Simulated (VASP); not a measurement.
HgTe: single point with PBEsol

The system is HgTe.

```
Hg Te
1.0
     1.70566    4.26416    4.26416
     4.26416    1.70566    4.26416
     4.26416    4.26416    1.70566
Hg Te
1 1
Direct
  0.00000 0.00000 0.00000
  0.75000 0.75000 0.75000
```

This cell differs from its parent crystal: ratio of the length along [111] to the lengths across it x 2.0, volume and fractional coordinates fixed.

```
Program                : VASP 6.6.1
Task                   : single point
Functional             : PBEsol
Potentials or basis    : VASP PAW PBE potentials, release 64 (Hg, Te)
Cutoff                 : 520 eV
k mesh                 : 14 × 14 × 14
Occupations            : gaussian, width 0.15 eV
Spin                   : no spin polarisation
Dipole correction      : no
Further INCAR settings : ALGO = Normal; EDIFF = 1e-07; NBANDS = 16
```

```json
{
  "Pressure": "17.0 GPa",
  "Largest force": "3.621 eV/Å",
  "Band gap on the k mesh": "zero (band 9 reaches 4.75 eV, above the bottom of band 10 at 3.00 eV)"
}
```

Forces in eV/Å, atoms in the order of the input:
```
Hg  -2.091 -2.091 -2.091
Te   2.091  2.091  2.091
```

Stress tensor (GPa, compression positive):
```
16.98 -3.44 -3.44
-3.44 16.98 -3.44
-3.44 -3.44 16.98
```

Levels at points of the mesh, in eV from the Fermi level:
```tsv
k point	band 7	band 8	band 9	band 10	band 11	band 12
(0.00, 0.00, 0.00)	-5.02	-1.36	1.28	1.28	5.14	7.17
(0.50, 0.00, 0.00)	-6.04	-2.74	-0.66	-0.48	3.89	4.28
(0.50, 0.50, 0.00)	-6.01	-2.97	-0.72	-0.26	3.58	4.28
(0.50, 0.50, 0.50)	-5.67	0.69	1.24	1.24	4.11	5.89
```

Run time: 19 min on 1 thread of Intel(R) Xeon(R) Platinum 8488C (Sapphire Rapids), with other jobs on the host, peak memory 0.55 GiB.

Caveat: the PAW data sets were made with another functional, which shifts forces and pressure a little; spin-orbit coupling is left out, which moves the levels of the heavy elements.
